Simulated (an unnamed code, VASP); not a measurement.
# MgO: VASP beside the unnamed code

```xyz
2
Lattice="0.0000 2.1071 2.1071 2.1071 0.0000 2.1071 2.1071 2.1071 0.0000" Properties=species:S:1:pos:R:3 pbc="T T T"
Mg    0.0000    0.0000    0.0000
O     2.1071    2.1071    2.1071
```

Alike in both runs: task single point; functional PBEsol; k mesh 14 × 14 × 14; occupations gaussian, width 0.05 eV; no spin polarisation.

|  | VASP | unnamed code |
| --- | --- | --- |
| version | VASP 6.6.1 | unnamed code |
| potentials or method | VASP PAW PBE potentials, release 64 (Mg, O) | scalar-relativistic, plane waves, PAW |
| plane-wave cutoff (eV) | 600 | 420 |
| valence electrons in the cell | 8 | 16 |

VASP gave:

| Item | Value |
| --- | --- |
| gap on the k mesh at the Fermi level (eV) | 4.62 |
| least direct gap on the mesh (eV) | 4.62 |
| pressure (GPa) | -0.7 |

Task: Estimate the unnamed code's values.

Result: gap on the k mesh at the Fermi level (eV): 4.62; least direct gap on the mesh (eV): 4.62; pressure (GPa): 0.0.

VASP's potentials were made for PBE, not for PBEsol. VASP's potentials hold 8 valence electrons a cell and the unnamed code's 16, so a difference there can come from the potentials and not from the codes.

Run times:

|  | VASP | unnamed code |
| --- | --- | --- |
| wall time | not given | 0.57 s |
| run on | 1 core | 4 threads |
| processor | Intel Xeon 8259CL | Arm Neoverse V1 |
| launch command | `mpirun -np 1 vasp_std > vasp.out` | `dft run input.yaml --threads 4 --pin off --max-ram 7168MiB --backend cpu --events-out ev --progress --plain --runs-dir out` |

Each time is that of a single run on a shared host, so it is rough. A time includes anything else that the run computed. The unnamed code was a development build.
